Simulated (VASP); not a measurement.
Wanted: the native input for a VASP 6.6.1 run.

```yaml
Task: single point
Functional: PBEsol
Dispersion: D3(BJ)
Potentials_or_basis: VASP PAW PBE potentials, release 64 (Ga_d, N)
Cutoff: 520 eV
k_mesh: 12 × 12 × 1
Occupations: gaussian, width 0.04 eV
Spin: no spin polarisation
Dipole_correction: yes
Further_INCAR_settings: ALGO = Normal; EDIFF = 1e-06; NBANDS = 16; NELMDL = -8
```

The structure of GaN (v_r1.b) lies in POSCAR:

```
GaN
1.0
    3.1800180724      0.0000000000      0.0000000000
   -1.5900090362      2.7539764352      0.0000000000
    0.0000000000      0.0000000000     21.4000000000
Ga N
1 1
Direct
    0.0000000000      0.0000000000      0.6452431070
    0.3333333333      0.6666666667      0.6468577800
```

One way to write it, as run:

INCAR

```
ALGO = Normal ; DIPOL = 0.5 0.5 0.646
EDIFF = 1E-6 ; ENCUT = 520
GGA = PS ; GGA_COMPAT = False
IDIPOL = 3 ; ISIF = 2
ISMEAR = 0 ; IVDW = 12
LASPH = True ; LCHARG = False
LDIPOL = True ; LREAL = False
LWAVE = False ; NBANDS = 16
NELM = 120 ; NELMDL = -8
PREC = Accurate ; SIGMA = 0.04
```

KPOINTS

```
k-points
0
Gamma
  12 12 1
```

Potentials or basis: VASP PAW PBE potentials, release 64 (Ga_d, N).

Command:

```console
$ cat potpaw_PBE.64/Ga_d/POTCAR potpaw_PBE.64/N/POTCAR > POTCAR
$ mpirun -np 1 vasp_std > vasp.out
```

It gave:

```yaml
Largest_force: 0.131 eV/Å
Band_gap_on_the_k_mesh: 2.35 eV, indirect (least direct gap 2.59 eV)
Dispersion_energy_per_atom: -0.066 eV
```

Caveat: the PAW data sets were made with another functional, which shifts forces and pressure a little.

It took 65 s on 1 thread of Intel(R) Xeon(R) Platinum 8488C (Sapphire Rapids), on a shared host, peak memory 0.31 GiB.
